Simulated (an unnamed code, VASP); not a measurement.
**Sn3GeO8: VASP beside the unnamed code**

```
Sn Ge O
1.0
     3.34579   -3.36041    0.00000
     3.34579    3.36041    0.00000
     0.00000    0.00000    6.31895
Sn Ge O
3 1 8
Direct
  0.50000 0.50000 0.50000
  0.00000 0.00000 0.75649
  0.00000 0.00000 0.24351
  0.50000 0.50000 0.00000
  0.20720 0.20720 0.00000
  0.19233 0.19233 0.50000
  0.79280 0.79280 0.00000
  0.80767 0.80767 0.50000
  0.68720 0.31280 0.76598
  0.68720 0.31280 0.23402
  0.31280 0.68720 0.76598
  0.31280 0.68720 0.23402
```

Alike in both runs: functional PBE; k mesh 6 × 6 × 4; occupations gaussian, width 0.02 eV; no spin polarisation.

The unnamed code relaxed the structure, and its values are those at the end. VASP's run is a single point on that final structure, the one shown.

|  | VASP | unnamed code |
| --- | --- | --- |
| version | VASP 6.6.1 | unnamed code |
| potentials or method | VASP PAW PBE potentials, release 64 (Sn_d, Ge_d, O), cutoff 520 eV | scalar-relativistic, plane waves, PAW |
| valence electrons in the cell | 104 | 104 |

|  | VASP | unnamed code | unnamed code less VASP |
| --- | --- | --- | --- |
| gap on the k mesh at the Fermi level (eV) | 0.62 | 0.63 | +0.011 |
| least direct gap on the mesh (eV) | 0.62 | 0.63 | +0.011 |
| pressure (GPa) | 0.5 | 0.0 | -0.54 |
| rms of the force components (eV/Å) | 0.015 | 0.002 | -0.0121 |

Run times:

|  | VASP | unnamed code |
| --- | --- | --- |
| wall time | not given | 133 s |
| run on | 1 core | 1 thread |
| processor | Intel Xeon 8259CL | Intel Xeon at 2.5 GHz (Skylake/Cascade Lake) |
| launch command | `mpirun -np 1 vasp_std > vasp.out` | `dft run input.yaml --threads 1 --pin off --max-ram 2560MiB --backend cpu --events-out ev --progress --plain --runs-dir out` |

Each time is that of a single run on a shared host, so it is rough. The unnamed code's time covers its whole relaxation, of 3 steps. The unnamed code was a development build.
